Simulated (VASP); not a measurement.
Hg3H: single point with PBE

Crystal: Hg3H.

```xyz
4
Lattice="3.3604 -0.0933 0.0460 -1.5547 2.9111 0.3996 -0.8018 -0.2489 9.2266" Properties=species:S:1:pos:R:3 pbc="T T T"
Hg    2.0901    1.7600    3.0600
Hg   -1.0863    0.8089    6.6122
Hg    0.0000    0.0000    0.0000
H    -1.1783    1.3311    4.8131
```

* Program: VASP 6.6.1
* Task: single point
* Functional: PBE
* Potentials or basis: VASP PAW PBE potentials, release 64 (Hg, H)
* Cutoff: 500 eV
* k mesh: 12 × 12 × 4
* Occupations: gaussian, width 0.1 eV
* Spin: no spin polarisation
* Dipole correction: no
* Further INCAR settings: ALGO = Normal; EDIFF = 1e-06; NBANDS = 26

- Pressure: 0.3 GPa
- Largest force: 0.009 eV/Å
- Band gap on the k mesh: zero (an odd number of electrons rules out a gap without spin polarisation)

Forces in eV/Å, atoms in the order of the input:
```
Hg   0.003 -0.007  0.004
Hg  -0.003  0.007 -0.004
Hg   0.000  0.000  0.000
H    0.000  0.000  0.000
```

Stress tensor (GPa, compression positive):
```
 0.07 -0.08  0.06
-0.08  0.12 -0.16
 0.06 -0.16  0.57
```

Levels at points of the mesh, in eV from the Fermi level:
```tsv
k point	band 15	band 16	band 17	band 18	band 19	band 20	band 21	band 22
(0.00, 0.00, 0.00)	-6.42	-6.19	-6.17	-6.13	0.85	0.95	7.96	10.36
(0.50, 0.00, 0.00)	-6.10	-3.76	-2.60	-2.02	-1.45	0.41	1.34	3.68
(0.00, 0.50, 0.00)	-5.88	-3.66	-2.67	-1.10	-0.54	-0.50	0.45	2.88
(0.50, 0.50, 0.00)	-5.87	-3.62	-2.63	-1.07	-0.51	-0.45	0.49	2.86
(0.00, 0.00, 0.50)	-6.51	-6.30	-6.22	-3.21	-3.03	5.32	5.47	9.19
(0.50, 0.00, 0.50)	-5.83	-3.76	-2.93	-1.08	-0.40	-0.37	0.32	1.98
(0.00, 0.50, 0.50)	-6.08	-3.64	-2.46	-2.12	-1.20	0.89	1.43	2.97
(0.50, 0.50, 0.50)	-6.08	-3.61	-2.41	-2.06	-1.18	0.88	1.46	3.05
```

It took 15 min on 1 thread of AMD EPYC 9755 128-Core Processor, with other jobs on the host, peak memory 0.55 GiB.

Caveat: spin-orbit coupling is left out, which moves the levels of the heavy elements.
